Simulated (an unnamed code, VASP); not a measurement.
Two plane-wave programs on PdC3

```xyz
4
Lattice="-2.3344 2.3344 2.3344 2.3344 -2.3344 2.3344 2.3344 2.3344 -2.3344" Properties=species:S:1:pos:R:3 pbc="T T T"
Pd    0.0000    0.0000    0.0000
C     2.3344    0.0000    0.0000
C     0.0000    2.3344    0.0000
C     0.0000    0.0000    2.3344
```

Alike in both runs: task relaxation of cell and atoms; functional PBE; k mesh 6 × 6 × 6; occupations gaussian, width 0.1 eV; no spin polarisation.

|  | VASP | unnamed code |
| --- | --- | --- |
| version | VASP 6.6.1 | unnamed code |
| potentials or method | VASP PAW PBE potentials, release 64 (Pd, C), cutoff 600 eV | scalar-relativistic, plane waves, PAW |
| valence electrons in the cell | 22 | 30 |

The unnamed code gave:

```
gap on the k mesh at the Fermi level, each at its own relaxed structure (eV) : none
relaxed volume (Å³/atom)                                                     : 8.83
relaxed cell length with the largest relative difference (Å)                 : 3.581
```

Q: Which values does VASP return?

A: gap on the k mesh at the Fermi level, each at its own relaxed structure (eV): none; relaxed volume (Å³/atom): 8.83; relaxed cell length with the largest relative difference (Å): 3.580.

A gap of «none» marks a metal or a gap that the smearing closes. VASP's potentials hold 22 valence electrons a cell and the unnamed code's 30, so a difference there can come from the potentials and not from the codes.

Noted on VASP's run: the volume moved by over 15 %.

How long it took:

|  | VASP | unnamed code |
| --- | --- | --- |
| wall time | not given | 4.2 s |
| run on | 1 core | 1 thread |
| processor | Intel Xeon 8259CL | Intel Xeon 6975P-C (Granite Rapids) |
| launch command | `mpirun -np 1 vasp_std > vasp.out` | `dft run input.yaml --threads 1 --pin off --max-ram 2048MiB --backend cpu --events-out ev --progress --plain --runs-dir out` |

Each time is that of a single run on a shared host, so it is rough. The unnamed code's time covers its whole relaxation, of 5 steps. The unnamed code was a development build.
